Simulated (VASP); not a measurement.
# LiH (Fm-3m) in VASP: single point with LDA

Aim: the single point of LiH with LDA.

Program: VASP 6.6.1. These are calculated values, not measurements. Logs are shortened: lines on timing, memory, paths and dates and some standing lists are left out, and cuts for length are marked.

### Step 1. The cell of the first run

Symmetry: Fm-3m, No. 225, cubic system. The conventional cell has a = 4.074 Å, b = 4.074 Å, c = 4.074 Å, α = 90.00°, β = 90.00°, γ = 90.00°. Within 2.7 Å of Li (site symmetry m-3m) lie 6 H at 2.04 Å. Within 2.7 Å of H (site symmetry m-3m) lie 6 Li at 2.04 Å.

### Step 2. Single point, LDA

Input file INCAR:

```
SYSTEM = LiH
ALGO = Normal
EDIFF = 1E-6
ENCUT = 750
GGA_COMPAT = .False.
ISIF = 2
ISMEAR = 0
LASPH = .True.
LCHARG = .False.
LREAL = .False.
LWAVE = .False.
NBANDS = 9
NELM = 120
PREC = Accurate
SIGMA = 0.1
```

Input file KPOINTS:

```
k-points
0
Gamma
  8 8 8
  0 0 0
```

Input file POSCAR:

```
LiH
1.0
    0.0000000000      2.0367500000      2.0367500000
    2.0367500000      0.0000000000      2.0367500000
    2.0367500000      2.0367500000      0.0000000000
Li H
1 1
Direct
    0.0000000000      0.0000000000      0.0000000000
    0.5000000000      0.5000000000      0.5000000000
```

Potentials or basis: VASP PAW LDA potentials, release 64 (Li_sv, H).

Launch:

```console
$ cat potpaw_LDA.64/Li_sv/POTCAR potpaw_LDA.64/H/POTCAR > POTCAR
$ mpirun -np 1 vasp_std > vasp.out
```

OUTCAR:

```text
SYSTEM = LiH
   EDIFF = 1E-6
   ENCUT = 750
   ISIF = 2
   ISMEAR = 0
   LASPH = .True.
   LREAL = .False.
   NELM = 120
   PREC = Accurate

 ion  position               nearest neighbor table
   1  0.000  0.000  0.000-
   2  0.500  0.500  0.500-

  LATTYP: Found a face centered cubic cell.
 ALAT       =     4.0735000000

  Lattice vectors:

 A1 = (   0.0000000000,   2.0367500000,   2.0367500000)
 A2 = (   2.0367500000,   0.0000000000,   2.0367500000)
 A3 = (   2.0367500000,   2.0367500000,   0.0000000000)

Analysis of symmetry for initial positions (statically):
=====================================================================
 Subroutine PRICEL returns:
 Original cell was already a primitive cell.

 Routine SETGRP: Setting up the symmetry group for a
 face centered cubic supercell.

 Subroutine GETGRP returns: Found 48 space group operations
 (whereof 48 operations were pure point group operations)
 out of a pool of 48 trial point group operations.

The static configuration has the point symmetry O_h .

Analysis of symmetry for dynamics (positions and initial velocities):
=====================================================================
 Subroutine PRICEL returns:
 Original cell was already a primitive cell.

 Routine SETGRP: Setting up the symmetry group for a
 face centered cubic supercell.

 Subroutine GETGRP returns: Found 48 space group operations
 (whereof 48 operations were pure point group operations)
 out of a pool of 48 trial point group operations.

The dynamic configuration has the point symmetry O_h .

 Subroutine INISYM returns: Found 48 space group operations
 (whereof 48 operations are pure point group operations),
 and found     1 'primitive' translations

----------------------------------------------------------------------------------------

                                     Primitive cell

  volume of cell :      16.8983

  direct lattice vectors                    reciprocal lattice vectors
     0.000000000  2.036750000  2.036750000    -0.245489137  0.245489137  0.245489137
     2.036750000  0.000000000  2.036750000     0.245489137 -0.245489137  0.245489137
     2.036750000  2.036750000  0.000000000     0.245489137  0.245489137 -0.245489137

  length of vectors
     2.880399473  2.880399473  2.880399473     0.425199658  0.425199658  0.425199658

  position of ions in fractional coordinates (direct lattice)
     0.000000000  0.000000000  0.000000000
     0.500000000  0.500000000  0.500000000

[... 82 lines left out ...]
   ISIF   =      2    stress and relaxation
   ISYM   =      2    0-nonsym 1-usesym 2-fastsym
   POTIM  = 0.5000    time-step for ionic-motion
   TEBEG  =    0.0;   TEEND  =   0.0 temperature during run
   PSTRESS=    0.0 pullay stress
   NELECT =       4.0000    total number of electrons
   NUPDOWN=      -1.0000    fix difference up-down
   EMIN   =  10.00;   EMAX   =-10.00  energy-range for DOS
   EFERMI =   0.00;   METHOD = LEGACY
   ISMEAR =     0;   SIGMA  =   0.10  broadening in eV -4-tet -1-fermi 0-gaus
   EFERMI_NEDOS =   21; number of points for ismear=-14 and -15
   IALGO  =     38    algorithm
   IMIX   =      4    mixing-type and parameters
     AMIX     =   0.40;   BMIX     =  1.00
     AMIX_MAG =   1.60;   BMIX_MAG =  1.00
  volume/ion in A,a.u.               =       8.45        57.02
  Fermi-wavevector in a.u.,A,eV,Ry     =   1.012699  1.913724 13.953585  1.025560
  Thomas-Fermi vector in A             =   2.145824
   LORBIT       =      0    0 simple, 1 ext, 2 COOP (PROOUT), +10 PAW based schemes
   GGA     = CA    functional components
   LHFCALC =     F    Hartree Fock is set to
   AEXX    =    0.0000 exact exchange contribution
   IVDW    =     0    specifies the selected vdW correction
   LEPSILON=     F    determine dielectric tensor
   LRPA    =     F    only Hartree local field effects (RPA)
 non-spin polarized calculation
 Gauss-broadening in eV      SIGMA  =   0.10
  energy-cutoff  :      750.00
  volume of cell :       16.90
 maximum number of plane-waves:       817
 NGX is ok and might be reduce to    28

 number of electron       3.9999999 magnetization

 Free energy of the ion-electron system (eV)
  ---------------------------------------------------
  ext. energy  EPLUGINS =         0.00000000
  ---------------------------------------------------
  free energy    TOTEN  =        -6.46859116 eV

  energy without entropy =       -6.46859116  energy(sigma->0) =       -6.46859116

 E-fermi :   0.6132     XC(G=0):  -8.6488

 val. band max:       -0.0253208711   @ k =   0.5000   0.5000   0.0000
 cond. band min:       2.6260978034   @ k =   0.5000   0.5000   0.0000
 fundamental gap:      2.6514186744
 Fermi energy:         0.6131518121

 k-point     1 :       0.0000    0.0000    0.0000
  band No.  band energies     occupation
      1     -43.5216      2.00000
      2      -5.4077      2.00000
      3      15.4771      0.00000
      4      16.9077      0.00000
      5      16.9077      0.00000
      6      16.9077      0.00000
      7      21.6476      0.00000
      8      21.6476      0.00000
      9      21.6476      0.00000
[... 265 lines left out ...]
 k-point    24 :      -0.3750    0.2500    0.1250
  band No.  band energies     occupation
      1     -43.4713      2.00000
      2      -1.7456      2.00000
      3       4.6584      0.00000
      4       8.3639      0.00000
      5      12.5237      0.00000
      6      15.5435      0.00000
      7      22.0688      0.00000
      8      25.0230      0.00000
      9      26.1485      0.00000

 [... further k-points ...]

------------------------ aborting loop because EDIFF is reached ----------------------------------------

  FORCE on cell =-STRESS in cart. coord.  units (eV):
  Direction    XX          YY          ZZ          XY          YZ          ZX
  --------------------------------------------------------------------------------------
  -------------------------------------------------------------------------------------
  Total       -0.4437647     -0.4437647     -0.4437647      0.0000000      0.0000000     -0.0000000
  in kB      -42.0746140    -42.0746140    -42.0746140      0.0000000      0.0000000     -0.0000000
  external PRESSURE =     -42.0746140 kB  Pullay stress =       0.0000000 kB

 VOLUME and BASIS-vectors are now :
 -----------------------------------------------------------------------------
  energy-cutoff  :      750.00
  volume of cell :       16.90
      direct lattice vectors                 reciprocal lattice vectors
     0.000000000  2.036750000  2.036750000    -0.245489137  0.245489137  0.245489137
     2.036750000  0.000000000  2.036750000     0.245489137 -0.245489137  0.245489137
     2.036750000  2.036750000  0.000000000     0.245489137  0.245489137 -0.245489137

 POSITION                                       TOTAL-FORCE (eV/Angst)
 -----------------------------------------------------------------------------------
      0.00000      0.00000      0.00000        -0.000000      0.000000     -0.000000
      2.03675      2.03675      2.03675         0.000000     -0.000000      0.000000
 -----------------------------------------------------------------------------------
    total drift:                                0.000000      0.000000      0.000000

  FREE ENERGIE OF THE ION-ELECTRON SYSTEM (eV)
  ---------------------------------------------------
  free  energy   TOTEN  =        -6.4685911605 eV

  energy  without entropy=       -6.4685911605  energy(sigma->0) =       -6.46859116
```

stdout:

```text
POSCAR found type information on POSCAR LiH
 POSCAR found :  2 types and       2 ions
 scaLAPACK will be used
 LDA part: xc-table for (Slater(with rela. corr.)+CA(PZ))
 , standard interpolation
 POSCAR, INCAR and KPOINTS ok, starting setup
 FFT: planning ... GRIDC
 FFT: planning ... GRID_SOFT
 FFT: planning ... GRID
 WAVECAR not read
 entering main loop
```

It used 7.2 s of CPU time on 1 thread of Intel Xeon 8481C, on a shared host.

What came out:

```yaml
Free_energy: -6.4686 eV
Pressure: -4.2 GPa
Band_gap_on_the_k_mesh: 2.65 eV
```

Caveat: the cell stands under tension.
